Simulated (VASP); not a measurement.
# NdAl2S in VASP: notebook

The runs below take NdAl2S through single point, with PBE.

All numbers are computed with VASP 6.6.1; they aren't measurements. Logs are shortened: lines on timing, memory, paths and dates and some standing lists are left out, and cuts for length are marked.

### 1 The cell of the first run

Symmetry: P4mm, No. 99, tetragonal system. Conventional cell: a = 4.048 Å, b = 4.048 Å, c = 5.160 Å, α = 90.00°, β = 90.00°, γ = 90.00°. Within 3.8 Å of Nd (site symmetry 4mm) lie 4 S at 2.86 Å and 8 Al at 3.28 Å. Al (site symmetry 2mm) has 4 Al at 2.86 Å and 4 S at 3.27 to 3.29 Å and 4 Nd at 3.28 Å within 3.8 Å. S (site symmetry 4mm) has 4 Nd at 2.86 Å and 8 Al at 3.27 to 3.29 Å within 3.8 Å.

The cell was generated, and may not be a known phase.

### 2 Single point, PBE

The input, INCAR:

```
SYSTEM = NdAl2S
PREC = Accurate
ENCUT = 500
EDIFF = 1E-6
ISMEAR = 0
SIGMA = 0.1
LREAL = .False.
LASPH = .True.
NELM = 200
ALGO = Normal
ISIF = 2
LWAVE = .False.
LCHARG = .True.
GGA = PE
LELF = .True.
LVHAR = .True.
NBANDS = 20
GGA_COMPAT = .False.
LMAXMIX = 6
```

The input, KPOINTS:

```
regular mesh
0
Gamma
  4 4 4
  0 0 0
```

The input, POSCAR:

```
NdAl2S
1.0
    4.0478820978      0.0000000000      0.0000000000
    0.0000000000      4.0478820978      0.0000000000
    0.0000000000      0.0000000000      5.1595321000
Nd Al S
1 2 1
Direct
    0.0000000000      0.0000000000      0.2624962554
    0.5000000000      0.0000000000      0.7624144673
    0.0000000000      0.5000000000      0.7624144673
    0.5000000000      0.5000000000      1.2605463100
```

Potentials or basis: VASP PAW PBE potentials, release 64 (Nd_3, Al, S), 4f in core.

On the command line:

```console
cat potpaw_PBE.64/Nd_3/POTCAR potpaw_PBE.64/Al/POTCAR potpaw_PBE.64/S/POTCAR > POTCAR
mpirun -np 1 vasp_std > vasp.out
```

OUTCAR:

```text
SYSTEM = NdAl2S
   PREC = Accurate
   ENCUT = 500
   EDIFF = 1E-6
   ISMEAR = 0
   LREAL = .False.
   LASPH = .True.
   NELM = 200
   ISIF = 2
   GGA = PE

 ion  position               nearest neighbor table
   1  0.000  0.000  0.262-   4 2.86   4 2.86   4 2.86   4 2.86   3 3.28   2 3.28   2 3.28   3 3.28
                             2 3.28   3 3.28   2 3.28   3 3.28
   2  0.500  0.000  0.762-   3 2.86   3 2.86   3 2.86   3 2.86   1 3.28   1 3.28   1 3.28   1 3.28

   3  0.000  0.500  0.762-   2 2.86   2 2.86   2 2.86   2 2.86   1 3.28   1 3.28   1 3.28   1 3.28

   4  0.500  0.500  0.261-   1 2.86   1 2.86   1 2.86   1 2.86

  LATTYP: Found a simple tetragonal cell.
 ALAT       =     4.0478820978
 C/A-ratio  =     1.2746250941

  Lattice vectors:

 A1 = (   4.0478820978,   0.0000000000,   0.0000000000)
 A2 = (   0.0000000000,   4.0478820978,   0.0000000000)
 A3 = (   0.0000000000,   0.0000000000,   5.1595321000)

Analysis of symmetry for initial positions (statically):
=====================================================================
 Subroutine PRICEL returns:
 Original cell was already a primitive cell.

 Routine SETGRP: Setting up the symmetry group for a
 simple tetragonal supercell.

 Subroutine GETGRP returns: Found  8 space group operations
 (whereof  8 operations were pure point group operations)
 out of a pool of 16 trial point group operations.

The static configuration has the point symmetry C_4v.

Analysis of symmetry for dynamics (positions and initial velocities):
=====================================================================
 Subroutine PRICEL returns:
 Original cell was already a primitive cell.

 Routine SETGRP: Setting up the symmetry group for a
 simple tetragonal supercell.

 Subroutine GETGRP returns: Found  8 space group operations
 (whereof  8 operations were pure point group operations)
 out of a pool of 16 trial point group operations.

The dynamic configuration has the point symmetry C_4v.

 Subroutine INISYM returns: Found  8 space group operations
 (whereof  8 operations are pure point group operations),
 and found     1 'primitive' translations

----------------------------------------------------------------------------------------

                                     Primitive cell

  volume of cell :      84.5407

  direct lattice vectors                    reciprocal lattice vectors
     4.047882098  0.000000000  0.000000000     0.247042768  0.000000000  0.000000000
     0.000000000  4.047882098  0.000000000     0.000000000  0.247042768  0.000000000
     0.000000000  0.000000000  5.159532100     0.000000000  0.000000000  0.193816025

  length of vectors
     4.047882098  4.047882098  5.159532100     0.247042768  0.247042768  0.193816025

  position of ions in fractional coordinates (direct lattice)
     0.000000000  0.000000000  0.262496255
     0.500000000  0.000000000  0.762414467
     0.000000000  0.500000000  0.762414467
     0.500000000  0.500000000  0.260546310

  ion indices of the primitive-cell ions
   primitive index   ion index
                 1           1
                 2           2
                 3           3
                 4           4

----------------------------------------------------------------------------------------

 KPOINTS: regular mesh

Automatic generation of k-mesh.
 Grid dimensions read from file:
 generate k-points for:    4    4    4

 Generating k-lattice:

  Cartesian coordinates                     Fractional coordinates (reciprocal lattice)
     0.061760692  0.000000000  0.000000000     0.250000000  0.000000000  0.000000000
     0.000000000  0.061760692  0.000000000     0.000000000  0.250000000  0.000000000
     0.000000000  0.000000000  0.048454006     0.000000000  0.000000000  0.250000000

  Length of vectors
     0.061760692  0.061760692  0.048454006

  Shift w.r.t. Gamma in fractional coordinates (k-lattice)
     0.000000000  0.000000000  0.000000000

 Subroutine IBZKPT returns following result:
 ===========================================

 Found     18 irreducible k-points:

 Following reciprocal coordinates:
            Coordinates               Weight
  0.000000  0.000000  0.000000      1.000000
  0.250000  0.000000  0.000000      4.000000
  0.500000  0.000000  0.000000      2.000000
  0.250000  0.250000  0.000000      4.000000
  0.500000  0.250000  0.000000      4.000000
  0.500000  0.500000  0.000000      1.000000
[... 10 lines left out ...]
  0.500000  0.250000  0.500000      4.000000
  0.500000  0.500000  0.500000      1.000000
   k-points           NKPTS =     18   k-points in BZ     NKDIM =     18   number of bands    NBANDS=     20
   number of dos      NEDOS =    301   number of ions     NIONS =      4
   total plane-waves  NPLWV =  36000
   dimension x,y,z NGX =    30 NGY =   30 NGZ =   40
   dimension x,y,z NGXF=    60 NGYF=   60 NGZF=   80
   ions per type =               1   2   1
   NGX,Y,Z   is equivalent  to a cutoff of  12.32, 12.32, 12.89 a.u.
   NGXF,Y,Z  is equivalent  to a cutoff of  24.64, 24.64, 25.78 a.u.
 SYSTEM =  NdAl2S
   PREC   = accura    normal or accurate (medium, high low for compatibility)
   ISTART =      0    job   : 0-new  1-cont  2-samecut
   ICHARG =      2    charge: 1-file 2-atom 10-const
   ISPIN  =      1    spin polarized calculation?
   LNONCOLLINEAR =      F non collinear calculations
   LSORBIT =      F    spin-orbit coupling
   LASPH  =      T    aspherical Exc in radial PAW
   ENCUT  =  500.0 eV  36.75 Ry    6.06 a.u.   7.38  7.38  9.41*2*pi/ulx,y,z
   NELM   =    200;   NELMIN=  2; NELMDL= -5     # of ELM steps
   EDIFF  = 0.1E-05   stopping-criterion for ELM
   LREAL  =      F    real-space projection
   EDIFFG = 0.1E-04   stopping-criterion for IOM
   NSW    =      0    number of steps for IOM
   IBRION =     -1    ionic relax: 0-MD 1-quasi-New 2-CG
   NFREE  =      0    steps in history (QN), initial steepest desc. (CG)
   ISIF   =      2    stress and relaxation
   ISYM   =      2    0-nonsym 1-usesym 2-fastsym
   POTIM  = 0.5000    time-step for ionic-motion
   TEBEG  =    0.0;   TEEND  =   0.0 temperature during run
   PSTRESS=    0.0 pullay stress
   NELECT =      23.0000    total number of electrons
   NUPDOWN=      -1.0000    fix difference up-down
   EMIN   =  10.00;   EMAX   =-10.00  energy-range for DOS
   EFERMI =   0.00;   METHOD = LEGACY
   ISMEAR =     0;   SIGMA  =   0.10  broadening in eV -4-tet -1-fermi 0-gaus
   EFERMI_NEDOS =   21; number of points for ismear=-14 and -15
   IALGO  =     38    algorithm
   IMIX   =      4    mixing-type and parameters
     AMIX     =   0.40;   BMIX     =  1.00
     AMIX_MAG =   1.60;   BMIX_MAG =  1.00
  volume/ion in A,a.u.               =      21.14       142.63
  Fermi-wavevector in a.u.,A,eV,Ry     =   1.060788  2.004599 15.310256  1.125272
  Thomas-Fermi vector in A             =   2.196182
   LORBIT       =      0    0 simple, 1 ext, 2 COOP (PROOUT), +10 PAW based schemes
   GGA     = PE    functional components
   LHFCALC =     F    Hartree Fock is set to
   AEXX    =    0.0000 exact exchange contribution
   IVDW    =     0    specifies the selected vdW correction
   LEPSILON=     F    determine dielectric tensor
   LRPA    =     F    only Hartree local field effects (RPA)
 non-spin polarized calculation
 Gauss-broadening in eV      SIGMA  =   0.10
  energy-cutoff  :      500.00
  volume of cell :       84.54
 maximum number of plane-waves:      2171
 NGX is ok and might be reduce to    30
   NGX = 15   NGY = 15   NGZ = 19

 number of electron      22.9999998 magnetization

 Free energy of the ion-electron system (eV)
  ---------------------------------------------------
  ext. energy  EPLUGINS =         0.00000000
  ---------------------------------------------------
  free energy    TOTEN  =       -18.49963436 eV

  energy without entropy =      -18.48314203  energy(sigma->0) =      -18.49138819

 E-fermi :   6.0353     XC(G=0): -10.1155

 val. band max:        6.0132092695   @ k =   0.2500   0.0000   0.2500
 cond. band min:       6.0845385251   @ k =   0.2500   0.0000   0.5000
 fundamental gap:      0.0713292556
 Fermi energy:         6.0353339785

 k-point     1 :       0.0000    0.0000    0.0000
  band No.  band energies     occupation
      1     -31.8556      2.00000
      2     -13.1139      2.00000
      3     -12.9988      2.00000
      4     -12.9988      2.00000
      5      -7.5610      2.00000
      6      -1.4012      2.00000
[... 12 lines left out ...]
     19       9.4629      0.00000
     20      10.0274      0.00000

 k-point     2 :       0.2500    0.0000    0.0000
  band No.  band energies     occupation
      1     -31.8478      2.00000
      2     -13.2440      2.00000
      3     -13.0949      2.00000
      4     -12.9727      2.00000
      5      -7.1017      2.00000
      6      -1.0324      2.00000
[... 12 lines left out ...]
     19      11.4912      0.00000
     20      11.9894      0.00000

 k-point     3 :       0.5000    0.0000    0.0000
  band No.  band energies     occupation
      1     -31.8400      2.00000
      2     -13.4647      2.00000
      3     -13.0757      2.00000
      4     -12.9463      2.00000
      5      -6.6185      2.00000
      6      -0.7468      2.00000
[... 12 lines left out ...]
     19      12.4859      0.00000
     20      13.2066      0.00000

 k-point     4 :       0.2500    0.2500    0.0000
  band No.  band energies     occupation
      1     -31.8403      2.00000
      2     -13.2214      2.00000
      3     -13.1356      2.00000
      4     -13.0771      2.00000
      5      -7.0127      2.00000
      6      -0.6940      2.00000
[... 291 lines left out ...]
 k-point    17 :       0.5000    0.2500    0.5000
  band No.  band energies     occupation
      1     -31.8324      2.00000
      2     -13.3626      2.00000
      3     -13.1075      2.00000
      4     -13.0921      2.00000
      5      -6.9135      2.00000
      6      -0.2829      2.00000
[... 12 lines left out ...]
     19      11.3506      0.00000
     20      11.4970      0.00000

 k-point    18 :       0.5000    0.5000    0.5000
  band No.  band energies     occupation
      1     -31.8252      2.00000
      2     -13.2628      2.00000
      3     -13.2628      2.00000
      4     -13.0719      2.00000
      5      -7.2490      2.00000
      6       1.1612      2.00000
[... 12 lines left out ...]
     19      10.0154      0.00000
     20      10.4904      0.00000

------------------------ aborting loop because EDIFF is reached ----------------------------------------

  FORCE on cell =-STRESS in cart. coord.  units (eV):
  Direction    XX          YY          ZZ          XY          YZ          ZX
  --------------------------------------------------------------------------------------
  -------------------------------------------------------------------------------------
  Total       -0.0226653     -0.0226653      0.1247210      0.0000000      0.0000000      0.0000000
  in kB       -0.4295415     -0.4295415      2.3636552      0.0000000      0.0000000      0.0000000
  external PRESSURE =       0.5015241 kB  Pullay stress =       0.0000000 kB

 VOLUME and BASIS-vectors are now :
 -----------------------------------------------------------------------------
  energy-cutoff  :      500.00
  volume of cell :       84.54
      direct lattice vectors                 reciprocal lattice vectors
     4.047882098  0.000000000  0.000000000     0.247042768  0.000000000  0.000000000
     0.000000000  4.047882098  0.000000000     0.000000000  0.247042768  0.000000000
     0.000000000  0.000000000  5.159532100     0.000000000  0.000000000  0.193816025

 POSITION                                       TOTAL-FORCE (eV/Angst)
 -----------------------------------------------------------------------------------
      0.00000      0.00000      1.35436         0.000000     -0.000000     -0.002344
      2.02394      0.00000      3.93370         0.000000      0.000000     -0.001205
      0.00000      2.02394      3.93370         0.000000     -0.000000     -0.001205
      2.02394      2.02394      1.34430        -0.000000     -0.000000      0.004754
 -----------------------------------------------------------------------------------
    total drift:                                0.000000     -0.000000     -0.000014

  FREE ENERGIE OF THE ION-ELECTRON SYSTEM (eV)
  ---------------------------------------------------
  free  energy   TOTEN  =       -18.4996343574 eV

  energy  without entropy=      -18.4831420309  energy(sigma->0) =      -18.49138819
```

Wall time 11 s (1 thread of Intel Xeon 6975P-C (Granite Rapids), shared host); peak memory 0.19 GiB.

Results:

```
Free energy            : -18.4996 eV
Pressure               : 0.1 GPa
Largest force          : 0.005 eV/Å
Band gap on the k mesh : zero (an odd number of electrons rules out a gap without spin polarisation)
```

Forces on the atoms (eV/Å):
```
Nd   0.000  0.000 -0.002
Al   0.000  0.000 -0.001
Al   0.000  0.000 -0.001
S    0.000  0.000  0.005
```

Caveat: the k points lie up to 0.39 Å⁻¹ apart, too coarse for converged energies and pressures of a metal; spin-orbit coupling is left out, which moves the levels of the heavy elements; the 4f electrons are frozen in the core, so they carry no moment and show no levels; the run has no spin polarisation.

### 3 Single point, PBE

This run uses another cell than the first one, of 23.07 Å³/atom.

The input, INCAR:

```
  PREC = Accurate
  ENCUT = 500
  EDIFF = 1E-6
  ISMEAR = 0
  SIGMA = 0.1
  LREAL = F
  LASPH = T
  NELM = 200
  ALGO = Normal
  ISIF = 2
  LWAVE = F
  LCHARG = F
  GGA = PE
  NBANDS = 20
  GGA_COMPAT = F
  LMAXMIX = 6
```

The input, KPOINTS:

```
regular mesh
0
Gamma
  12 12 8
```

The input, POSCAR:

```
NdAl2S
1.0
    3.9283435695      0.0000000000      0.0000000000
    0.0000000000      3.9283435695      0.0000000000
    0.0000000000      0.0000000000      5.9803497907
Nd Al S
1 2 1
Direct
    0.0000000000      0.0000000000      0.0000000000
    0.5000000000      0.0000000000      0.5000000000
    0.0000000000      0.5000000000      0.5000000000
    0.5000000000      0.5000000000      0.0000000000
```

Potentials or basis: VASP PAW PBE potentials, release 64 (Nd_3, Al, S), 4f in core.

On the command line:

```console
cat potpaw_PBE.64/Nd_3/POTCAR potpaw_PBE.64/Al/POTCAR potpaw_PBE.64/S/POTCAR > POTCAR
mpirun -np 1 vasp_std > vasp.out
```

It took 81 s on 1 thread of Intel Xeon 6975P-C (Granite Rapids), shared host; peak memory 0.39 GiB.

The run converged. Its results:

- Free energy: -18.6056 eV
- Pressure: 0.0 GPa
- Band gap on the k mesh: zero (an odd number of electrons rules out a gap without spin polarisation)

Stress tensor (GPa, compression positive):
```
 0.05  0.00  0.00
 0.00  0.05  0.00
 0.00  0.00 -0.09
```

Levels at points of the mesh, in eV from the Fermi level:
```
           k point  band 8  band 9  band 10  band 11  band 12  band 13  band 14  band 15  band 16  band 17
(0.00, 0.00, 0.00)   -2.35   -2.35    -1.29     0.83     0.83     1.21     2.00     2.00     2.12     2.14
(0.50, 0.00, 0.00)   -4.50   -4.19    -4.18     0.18     1.98     2.67     2.76     3.09     3.47     3.71
(0.50, 0.50, 0.00)   -3.31   -2.92    -2.37    -2.07    -2.07    -0.98    -0.98     3.92     4.06     4.69
(0.00, 0.00, 0.50)   -2.29   -2.29    -2.23    -1.08    -0.03    -0.03     1.70     2.13     3.32     3.60
(0.50, 0.00, 0.50)   -5.27   -4.16    -1.88    -0.47     0.66     1.52     2.56     2.71     3.69     3.82
(0.50, 0.50, 0.50)   -3.85   -3.10    -3.10    -2.72    -0.51     0.97     2.10     2.10     2.55     2.55
```

Caveat: spin-orbit coupling is left out, which moves the levels of the heavy elements; the 4f electrons are frozen in the core, so they carry no moment and show no levels; the run has no spin polarisation.

(Continued in part 2 of 2.)

The gap in the log of VASP goes by the Fermi energy; the results here count the filled bands.